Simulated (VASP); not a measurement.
A run of VASP 6.6.1 is set up as follows.

INCAR

```
ALGO = Normal
EDIFF = 1E-6
ENCUT = 520
GGA = PE
ISIF = 2
ISMEAR = 0
ISPIN = 2
LASPH = T
LCHARG = F
LMAXMIX = 4
LORBIT = 11
LREAL = Auto
LUSENCCL = F
LWAVE = F
MAGMOM = 0.5 0 0 0 0.5 0 0 0 0 0 0 0 0.5 0 0 0 0 0 0 0 0 0 0 0.5 0 0 0 0 0 0 0 0 0 0 0.5 0 0 0 0 0 0 0 0 0 0 0 0
NBANDS = 182
NELM = 150
PREC = Accurate
SIGMA = 0.05
```

KPOINTS

```
k-points
0
Gamma
  2 2 1
```

The input POSCAR:

```
Hf8Si8O31
1.0
    6.5725000000      0.0000000000      0.0000000000
    0.0000000000      6.5725000000      0.0000000000
    0.0000000000      0.0000000000     11.9264000000
Hf Si O
8 8 31
Direct
   -0.0001051782      0.4936644392      0.1281548500
    0.4999390458     -0.0014056252      0.3733774725
   -0.0000631554      0.5024016678      0.6257511797
    0.4999225563      0.0005526939      0.8743685192
   -0.0000683877      0.0069560700     -0.0006957881
   -0.0000470298     -0.0005824170      0.4947935675
    0.4999120635      0.4996501784      0.2506654198
    0.4999123786      0.5017142368      0.7506051197
    0.4999607160     -0.0003953107      0.1249240174
   -0.0000637799      0.4988408412      0.3752613088
    0.4999267245      0.0017432797      0.6238068079
   -0.0000841187      0.5099507673      0.8780198295
   -0.0000812829     -0.0360612610      0.2396148988
    0.4999147803      0.5014017676      0.0007492394
   -0.0000713748      0.0028867417      0.7487487970
    0.4999062583      0.4989974180      0.5004289379
    0.4998120432      0.3145221728      0.4093134626
   -0.0000846715      0.8175239640      0.6586549989
    0.4999766730      0.3152295687      0.9107626195
    0.6859702446     -0.0016928830      0.0348740586
    0.1841657901      0.5016531602      0.2838805444
    0.6857866066      0.0014674255      0.5336008389
    0.1852745413      0.5093419568      0.7875429822
   -0.0001481524      0.1767735262      0.1593022640
   -0.0000369913      0.1899347608      0.6602424400
    0.4998629909      0.6839766966      0.4099080582
    0.4999077203      0.6867077971      0.9104494363
    0.3138647237     -0.0016138350      0.0349142495
    0.3140694629      0.0013744739      0.5335959890
    0.8156287231      0.5017312087      0.2839312777
    0.8146098768      0.5093195535      0.7875112561
    0.5000890418      0.1859701401      0.2144188175
   -0.0000223468      0.6826339571      0.4660563470
    0.4998881302      0.1867128720      0.7151433435
   -0.0000971883      0.6901284018      0.9739196639
    0.1843267715     -0.0089204128      0.3366703873
    0.6860303571      0.5019681718      0.0910001064
    0.1848296554      0.0015128619      0.8400061290
    0.6852156411      0.4994536588      0.5910811528
   -0.0000586225      0.3133361610      0.4643374451
    0.4998743412      0.8131736516      0.2143506421
   -0.0000631833      0.3204945280      0.9660385294
    0.4999568570      0.8163360892      0.7147117427
    0.3138035554      0.5018401266      0.0909930401
    0.8155118107     -0.0092076506      0.3367029909
    0.3146441297      0.4995011858      0.5911220070
    0.8150363391      0.0015739254      0.8400002841
```

Potentials or basis: VASP PAW PBE potentials, release 64 (Hf_pv, Si, O).

Command:

```bash
$ cat potpaw_PBE.64/Hf_pv/POTCAR potpaw_PBE.64/Si/POTCAR potpaw_PBE.64/O/POTCAR > POTCAR
$ mpirun -np 1 vasp_std > vasp.out
```

**Question.** What does it give for the band gap on the k mesh?

**Answer.** 3.21 eV.

**Question.** What does it give for the pressure?

**Answer.** 3.5 GPa.

Forces in eV/Å, atoms in the order of the input:
```
Hf   0.001 -0.152 -0.062
Hf  -0.002 -0.006  0.001
Hf  -0.001  0.002  0.007
Hf   0.001 -0.007 -0.010
Hf   0.000  0.102 -0.048
Hf  -0.002 -0.018 -0.012
Hf   0.000  0.000 -0.004
Hf   0.002  0.008  0.005
Si  -0.003  0.008 -0.004
Si   0.000  0.022  0.000
Si  -0.001  0.002  0.014
Si   0.001  0.000  0.005
Si   0.000  0.007 -0.031
Si   0.001 -0.006 -0.017
Si   0.001 -0.003 -0.012
Si  -0.001  0.005  0.031
O    0.002 -0.135 -0.148
O   -0.001 -0.153 -0.133
O    0.000 -0.127 -0.135
O    0.145 -0.005 -0.123
O    0.129 -0.002 -0.145
O    0.132  0.001 -0.143
O    0.142 -0.009 -0.136
O   -0.001  0.089 -0.124
O    0.000  0.154 -0.133
O    0.000  0.122 -0.150
O    0.000  0.134 -0.140
O   -0.142 -0.004 -0.125
O   -0.131  0.003 -0.142
O   -0.129 -0.005 -0.148
O   -0.144 -0.008 -0.135
O   -0.002  0.137  0.135
O    0.000  0.143  0.127
O   -0.001  0.126  0.135
O    0.001  0.104  0.159
O    0.106 -0.005  0.130
O    0.136 -0.003  0.144
O    0.134  0.000  0.141
O    0.136  0.005  0.137
O    0.000 -0.146  0.121
O    0.001 -0.138  0.133
O   -0.001 -0.114  0.150
O    0.000 -0.131  0.138
O   -0.138 -0.002  0.146
O   -0.102  0.002  0.128
O   -0.136  0.004  0.135
O   -0.135 -0.001  0.141
```

Caveat: the k points lie up to 0.53 Å⁻¹ apart; spin-orbit coupling is left out, which moves the levels of the heavy elements.

Run time: the PBE single point behind this (47 atoms in its input) took 2.6 min of wall time on one NVIDIA H100 GPU, with one MPI rank of Intel Xeon 8481C. The host was shared with other jobs.
